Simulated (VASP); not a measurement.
# As3P (P1) in VASP: single point with PBE+D3(BJ)

Aim: the single point of As3P with PBE+D3(BJ).

Program: VASP 6.6.1. These are calculated values, not measurements. Logs are shortened: lines on timing, memory, paths and dates and some standing lists are left out, and cuts for length are marked.

### 1 The cell of the first run

The typed cell holds 16 atoms: a = 7.086 Å, b = 7.096 Å, c = 7.628 Å, α = 69.74°, β = 69.85°, γ = 74.42°.

### 2 Single point, PBE+D3(BJ)

File INCAR:

```
ALGO = Normal
EDIFF = 1E-6
ENCUT = 500
GGA = PE
GGA_COMPAT = F
ISIF = 2
ISMEAR = 0
IVDW = 12
LASPH = T
LCHARG = T
LELF = T
LREAL = F
LVHAR = T
LWAVE = F
NBANDS = 54
NELM = 120
PREC = Accurate
SIGMA = 0.1
```

File KPOINTS:

```
k-points
0
Gamma
  2 2 2
```

File POSCAR:

```
As3P
1.0
    1.8192089086      5.3431484046      4.2846527136
    1.8151234193      5.3506686801     -4.2921215260
   -5.4432851117      5.3441504992     -0.0065580669
As P
12 4
Direct
    0.1090866706      0.0640752552      0.0553239863
    0.6247880502      0.5545322173      0.0490817450
    0.8643850483      0.7928290209      0.5667788188
    0.3600382563      0.3167636788      0.5574612380
    0.5790138730     -0.0000034928      0.1945087278
    0.0557617369      0.5148226354      0.1879140340
    0.3271522315      0.7582953618      0.6799511570
    0.1231831479      0.1999342142      0.4545464447
    0.3887089277      0.4401335242      0.9431085336
    0.6813505199      0.2360494926      0.3096692449
    0.1784096386      0.7340429841      0.3010172699
    0.4296037007      0.9891623304      0.8034293625
    0.8218659040      0.2585032005      0.7093721787
    0.6473134706      0.6990150209      0.4462451856
    0.8891321833      0.9678169309      0.9400748897
    0.9202066407      0.4740276255      0.8015171836
```

Potentials or basis: VASP PAW PBE potentials, release 64 (As, P).

On the command line:

```sh
> cat potpaw_PBE.64/As/POTCAR potpaw_PBE.64/P/POTCAR > POTCAR
> mpirun -np 1 vasp_std > vasp.out
```

OUTCAR:

```text
EDIFF = 1E-6
   ENCUT = 500
   GGA = PE
   ISIF = 2
   ISMEAR = 0
   IVDW = 12
   LASPH = T
   LREAL = F
   NELM = 120
   PREC = Accurate
 IVDW          = 12

 ion  position               nearest neighbor table
   1  0.109  0.064  0.055-  15 2.37  12 2.49  11 2.49
   2  0.625  0.555  0.049-  16 2.38  10 2.48   9 2.50
   3  0.864  0.793  0.567-  14 2.37  16 2.38  11 2.49
   4  0.360  0.317  0.557-  12 2.48  10 2.48   8 2.50
   5  0.579  1.000  0.195-  14 2.39  15 2.40  10 2.49
   6  0.056  0.515  0.188-  11 2.47   8 2.51   9 2.51
[... 8 lines left out ...]
  15  0.889  0.968  0.940-  13 2.26   1 2.37   5 2.40
  16  0.920  0.474  0.802-  13 2.23   2 2.38   3 2.38

  LATTYP: Found a triclinic cell.
 ALAT       =     7.0955363113
 B/A-ratio  =     1.2087569048
 C/A-ratio  =     1.0750693742
 COS(alpha) =     0.0018139004
 COS(beta)  =     0.3462781069
 COS(gamma) =     0.6054434990

  Lattice vectors:

 A1 = (   1.8151234193,   5.3506686801,  -4.2921215260)
 A2 = (  -0.0040854893,   0.0075202755,  -8.5767742396)
 A3 = (  -5.4432851117,   5.3441504992,  -0.0065580669)

Analysis of symmetry for initial positions (statically):
=====================================================================
 Subroutine PRICEL returns:
 Original cell was already a primitive cell.

 Routine SETGRP: Setting up the symmetry group for a
 triclinic supercell.

 Subroutine GETGRP returns: Found  1 space group operations
 (whereof  1 operations were pure point group operations)
 out of a pool of  2 trial point group operations.

The static configuration has the point symmetry C_1 .

Analysis of symmetry for dynamics (positions and initial velocities):
=====================================================================
 Subroutine PRICEL returns:
 Original cell was already a primitive cell.

 Routine SETGRP: Setting up the symmetry group for a
 triclinic supercell.

 Subroutine GETGRP returns: Found  1 space group operations
 (whereof  1 operations were pure point group operations)
 out of a pool of  2 trial point group operations.

The dynamic configuration has the point symmetry C_1 .

 Subroutine INISYM returns: Found  1 space group operations
 (whereof  1 operations are pure point group operations),
 and found     1 'primitive' translations

----------------------------------------------------------------------------------------

                                     Primitive cell

  volume of cell :     332.9154

  direct lattice vectors                    reciprocal lattice vectors
     1.819208909  5.343148405  4.284652714     0.068794215  0.070213469  0.116622746
     1.815123419  5.350668680 -4.292121526     0.068884978  0.070019759 -0.116565370
    -5.443285112  5.344150499 -0.006558067    -0.137750311  0.046815015  0.000106665

  length of vectors
     7.086395755  7.095536311  7.628193782     0.152523573  0.152431598  0.145488161

  position of ions in fractional coordinates (direct lattice)
     0.109086671  0.064075255  0.055323986
     0.624788050  0.554532217  0.049081745
     0.864385048  0.792829021  0.566778819
     0.360038256  0.316763679  0.557461238
     0.579013873  0.999996507  0.194508728
     0.055761737  0.514822635  0.187914034
[... 8 lines left out ...]
     0.889132183  0.967816931  0.940074890
     0.920206641  0.474027625  0.801517184

  ion indices of the primitive-cell ions
   primitive index   ion index
                 1           1
                 2           2
                 3           3
                 4           4
                 5           5
                 6           6
[... 8 lines left out ...]
                15          15
                16          16

----------------------------------------------------------------------------------------

 KPOINTS: k-points

Automatic generation of k-mesh.
 Grid dimensions read from file:
 generate k-points for:    2    2    2

 Generating k-lattice:

  Cartesian coordinates                     Fractional coordinates (reciprocal lattice)
     0.034397107  0.035106734  0.058311373     0.500000000  0.000000000 -0.000000000
     0.034442489  0.035009879 -0.058282685     0.000000000  0.500000000  0.000000000
    -0.068875155  0.023407507  0.000053332     0.000000000  0.000000000  0.500000000

  Length of vectors
     0.076261786  0.076215799  0.072744081

  Shift w.r.t. Gamma in fractional coordinates (k-lattice)
     0.000000000  0.000000000  0.000000000

 Subroutine IBZKPT returns following result:
 ===========================================

 Found      8 irreducible k-points:

 Following reciprocal coordinates:
            Coordinates               Weight
  0.000000  0.000000  0.000000      1.000000
  0.500000  0.000000 -0.000000      1.000000
 -0.000000  0.500000 -0.000000      1.000000
  0.500000  0.500000 -0.000000      1.000000
 -0.000000 -0.000000  0.500000      1.000000
  0.500000 -0.000000  0.500000      1.000000
  0.000000  0.500000  0.500000      1.000000
  0.500000  0.500000  0.500000      1.000000
   k-points           NKPTS =      8   k-points in BZ     NKDIM =      8   number of bands    NBANDS=     54
   number of dos      NEDOS =    301   number of ions     NIONS =     16
   total plane-waves  NPLWV = 163296
   dimension x,y,z NGX =    54 NGY =   54 NGZ =   56
   dimension x,y,z NGXF=   108 NGYF=  108 NGZF=  112
   ions per type =              12   4
   NGX,Y,Z   is equivalent  to a cutoff of  12.67, 12.65, 12.20 a.u.
   NGXF,Y,Z  is equivalent  to a cutoff of  25.34, 25.30, 24.41 a.u.
 SYSTEM =  unknown system
   PREC   = accura    normal or accurate (medium, high low for compatibility)
   ISTART =      0    job   : 0-new  1-cont  2-samecut
   ICHARG =      2    charge: 1-file 2-atom 10-const
   ISPIN  =      1    spin polarized calculation?
   LNONCOLLINEAR =      F non collinear calculations
   LSORBIT =      F    spin-orbit coupling
   LASPH  =      T    aspherical Exc in radial PAW
   ENCUT  =  500.0 eV  36.75 Ry    6.06 a.u.  12.92 12.94 13.91*2*pi/ulx,y,z
   NELM   =    120;   NELMIN=  2; NELMDL= -5     # of ELM steps
   EDIFF  = 0.1E-05   stopping-criterion for ELM
   LREAL  =      F    real-space projection
   EDIFFG = 0.1E-04   stopping-criterion for IOM
   NSW    =      0    number of steps for IOM
   IBRION =     -1    ionic relax: 0-MD 1-quasi-New 2-CG
   NFREE  =      0    steps in history (QN), initial steepest desc. (CG)
   ISIF   =      2    stress and relaxation
   ISYM   =      2    0-nonsym 1-usesym 2-fastsym
   POTIM  = 0.5000    time-step for ionic-motion
   TEBEG  =    0.0;   TEEND  =   0.0 temperature during run
   PSTRESS=    0.0 pullay stress
   NELECT =      80.0000    total number of electrons
   NUPDOWN=      -1.0000    fix difference up-down
   EMIN   =  10.00;   EMAX   =-10.00  energy-range for DOS
   EFERMI =   0.00;   METHOD = LEGACY
   ISMEAR =     0;   SIGMA  =   0.10  broadening in eV -4-tet -1-fermi 0-gaus
   EFERMI_NEDOS =   21; number of points for ismear=-14 and -15
   IALGO  =     38    algorithm
   IMIX   =      4    mixing-type and parameters
     AMIX     =   0.40;   BMIX     =  1.00
     AMIX_MAG =   1.60;   BMIX_MAG =  1.00
  volume/ion in A,a.u.               =      20.81       140.41
  Fermi-wavevector in a.u.,A,eV,Ry     =   1.017795  1.923353 14.094358  1.035906
  Thomas-Fermi vector in A             =   2.151216
   LORBIT       =      0    0 simple, 1 ext, 2 COOP (PROOUT), +10 PAW based schemes
   GGA     = PE    functional components
   LHFCALC =     F    Hartree Fock is set to
   AEXX    =    0.0000 exact exchange contribution
   IVDW    =    12    specifies the selected vdW correction
   LEPSILON=     F    determine dielectric tensor
   LRPA    =     F    only Hartree local field effects (RPA)
 non-spin polarized calculation
 Gauss-broadening in eV      SIGMA  =   0.10
  energy-cutoff  :      500.00
  volume of cell :      332.92
 maximum number of plane-waves:      8482
 NGX is ok and might be reduce to    54

 number of electron      80.0000000 magnetization

 Free energy of the ion-electron system (eV)
  ---------------------------------------------------
  ext. energy  EPLUGINS =         0.00000000
  ---------------------------------------------------
  free energy    TOTEN  =       -76.70649919 eV

  energy without entropy =      -76.70648310  energy(sigma->0) =      -76.70649115

 E-fermi :   5.3617     XC(G=0):  -9.9812

 val. band max:        5.0987514549   @ k =   0.5000   0.5000   0.5000
 cond. band min:       5.6222001203   @ k =   0.5000   0.5000   0.5000
 fundamental gap:      0.5234486654
 Fermi energy:         5.3616828505

 k-point     1 :       0.0000    0.0000    0.0000
  band No.  band energies     occupation
      1      -9.5251      2.00000
      2      -7.4319      2.00000
      3      -7.3581      2.00000
      4      -7.2761      2.00000
      5      -7.2597      2.00000
      6      -6.9614      2.00000
[... 44 lines left out ...]
     51       7.9299      0.00000
     52       8.6636      0.00000

 k-point     2 :       0.5000    0.0000   -0.0000
  band No.  band energies     occupation
      1      -8.9784      2.00000
      2      -8.7713      2.00000
      3      -7.5012      2.00000
      4      -7.4457      2.00000
      5      -6.8223      2.00000
      6      -6.7586      2.00000
[... 44 lines left out ...]
     51       8.3720      0.00000
     52       8.4372      0.00000

 k-point     3 :      -0.0000    0.5000   -0.0000
  band No.  band energies     occupation
      1      -8.9359      2.00000
      2      -8.8270      2.00000
      3      -7.5074      2.00000
      4      -7.4104      2.00000
      5      -6.8377      2.00000
      6      -6.7544      2.00000
[... 44 lines left out ...]
     51       8.3805      0.00000
     52       8.4168      0.00000

 k-point     4 :       0.5000    0.5000   -0.0000
  band No.  band energies     occupation
      1      -8.6743      2.00000
      2      -8.5166      2.00000
      3      -8.0129      2.00000
      4      -7.9916      2.00000
      5      -6.6930      2.00000
      6      -6.6558      2.00000
[... 44 lines left out ...]
     51       7.9231      0.00000
     52       7.9642      0.00000

 k-point     5 :      -0.0000   -0.0000    0.5000
  band No.  band energies     occupation
      1      -8.9112      2.00000
      2      -8.8062      2.00000
      3      -7.8228      2.00000
      4      -7.8087      2.00000
      5      -6.4946      2.00000
      6      -6.4648      2.00000
[... 44 lines left out ...]
     51       7.9273      0.00000
     52       8.0220      0.00000

 k-point     6 :       0.5000   -0.0000    0.5000
  band No.  band energies     occupation
      1      -8.7922      2.00000
      2      -8.6977      2.00000
      3      -7.7914      2.00000
      4      -7.7387      2.00000
      5      -7.0502      2.00000
      6      -6.9291      2.00000
[... 44 lines left out ...]
     51       8.5252      0.00000
     52       8.6703      0.00000

 k-point     7 :       0.0000    0.5000    0.5000
  band No.  band energies     occupation
      1      -8.8579      2.00000
      2      -8.6131      2.00000
      3      -7.8123      2.00000
      4      -7.7392      2.00000
      5      -7.0126      2.00000
      6      -6.9725      2.00000
[... 44 lines left out ...]
     51       8.4997      0.00000
     52       8.5973      0.00000

 k-point     8 :       0.5000    0.5000    0.5000
  band No.  band energies     occupation
      1      -9.1215      2.00000
      2      -7.5424      2.00000
      3      -7.4854      2.00000
      4      -7.4537      2.00000
      5      -7.4438      2.00000
      6      -7.3743      2.00000
[... 44 lines left out ...]
     51       8.7420      0.00000
     52       8.7841      0.00000
 [bands above 52 left out]

------------------------ aborting loop because EDIFF is reached ----------------------------------------

 Edisp (eV)   -6.53736

 E8    (eV) :    -2.7004

  FORCE on cell =-STRESS in cart. coord.  units (eV):
  Direction    XX          YY          ZZ          XY          YZ          ZX
  --------------------------------------------------------------------------------------
  -------------------------------------------------------------------------------------
  Total      -0.57621     1.31864    -0.33953    -0.53563     0.06769     0.04138
  in kB      -2.77306     6.34604    -1.63403    -2.57775     0.32576     0.19913
  external pressure =        0.65 kB  Pullay stress =        0.00 kB

 VOLUME and BASIS-vectors are now :
 -----------------------------------------------------------------------------
  energy-cutoff  :      500.00
  volume of cell :      332.92
      direct lattice vectors                 reciprocal lattice vectors
     1.819208909  5.343148405  4.284652714     0.068794215  0.070213469  0.116622746
     1.815123419  5.350668680 -4.292121526     0.068884978  0.070019759 -0.116565370
    -5.443285112  5.344150499 -0.006558067    -0.137750311  0.046815015  0.000106665

 POSITION                                       TOTAL-FORCE (eV/Angst)
 -----------------------------------------------------------------------------------
      0.01361      1.22137      0.19202         0.026665     -0.034440     -0.097232
      1.87600      6.56775      0.29656         0.036745     -0.043091     -0.080175
     -0.07356     11.88965      0.29695         0.015013     -0.008949     -0.082726
     -1.80447      6.59779      0.17939         0.011340     -0.062100     -0.075512
      1.80970      9.48389     -1.81251        -0.014236      0.019619     -0.084644
      0.01304      4.05683     -1.97199        -0.021855      0.025982     -0.120115
[... 8 lines left out ...]
     -1.74287     14.95313     -0.35053         0.013316      0.013948      0.061917
     -1.82842     11.73659      1.90293        -0.025124     -0.067842      0.028277
 -----------------------------------------------------------------------------------
    total drift:                                0.000191      0.000344     -0.000363

  FREE ENERGIE OF THE ION-ELECTRON SYSTEM (eV)
  ---------------------------------------------------
  free  energy   TOTEN  =       -83.2438637674 eV

  energy  without entropy=      -83.2438476728  energy(sigma->0) =      -83.24385572
```

It took 3.5 min on 1 thread of Intel Xeon 8481C, shared host; peak memory 0.41 GiB.

What came out:

```
Free energy                : -83.2439 eV
Pressure                   : 0.1 GPa
Largest force              : 0.128 eV/Å
Band gap on the k mesh     : 0.52 eV
Dispersion energy per atom : -0.409 eV
```

Forces in eV/Å, atoms in the order of the input:
```
As   0.027 -0.034 -0.097
As   0.037 -0.043 -0.080
As   0.015 -0.009 -0.083
As   0.011 -0.062 -0.076
As  -0.014  0.020 -0.085
As  -0.022  0.026 -0.120
As   0.009  0.062 -0.111
As  -0.027  0.046  0.108
As  -0.014  0.065  0.104
As   0.022 -0.031  0.101
As   0.003 -0.011  0.093
As   0.035 -0.055  0.110
P   -0.053  0.037 -0.025
P   -0.017  0.042  0.070
P    0.013  0.014  0.062
P   -0.025 -0.068  0.028
```

Caveat: the k points lie up to 0.48 Å⁻¹ apart.
